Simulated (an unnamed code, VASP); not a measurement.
Ba2TiO4 in VASP and in the unnamed code

```xyz
7
Lattice="3.9165 0.0000 0.0000 0.0000 3.9165 0.0000 0.0000 0.0000 10.3311" Properties=species:S:1:pos:R:3 pbc="T T T"
Ba    0.0000    0.0000    7.1051
Ba    0.0000    0.0000    3.2259
Ti    1.9583    1.9583    5.1655
O     0.0000    1.9583    5.1655
O     1.9583    1.9583    7.1280
O     1.9583    1.9583    3.2030
O     1.9583    0.0000    5.1655
```

Alike in both runs: task relaxation of cell and atoms; functional PBEsol; k mesh 8 × 8 × 4; occupations gaussian, width 0.02 eV; no spin polarisation.

```csv
,VASP,unnamed code
version,VASP 6.6.1,unnamed code
potentials or method,"VASP PAW PBE potentials, release 64 (Ba_sv, Ti_sv, O)","scalar-relativistic, plane waves, PAW"
plane-wave cutoff (eV),600,420
valence electrons in the cell,56,56
```

The unnamed code gave:

```
gap on the k mesh at the Fermi level, each at its own relaxed structure (eV)  : 1.98
relaxed volume (Å³/atom)                                                      : 22.64
relaxed length of the cell vector where the two differ most in proportion (Å) : 10.331
```

Task: What did VASP give for the same quantities?

Result: gap on the k mesh at the Fermi level, each at its own relaxed structure (eV): 1.95; relaxed volume (Å³/atom): 20.99; relaxed length of the cell vector where the two differ most in proportion (Å): 9.498.

VASP's potentials were made for PBE, not for PBEsol. One of these differences is far larger than is usual between the two programs; its cause wasn't traced. The unnamed code's warnings: xc potential rough in thin density.

Spin-orbit coupling is off throughout.

Time and hardware:

- unnamed code: 11 s of wall time on 2 threads of an Intel Xeon 6975P-C (Granite Rapids), started by `dft run input.yaml --threads 2 --pin off --max-ram 5120MiB --backend cpu --events-out ev --progress --plain --runs-dir out`.

Each run was timed once on a shared host, so it is rough. The unnamed code's time covers its whole relaxation, of 2 steps. The unnamed code was a development build.
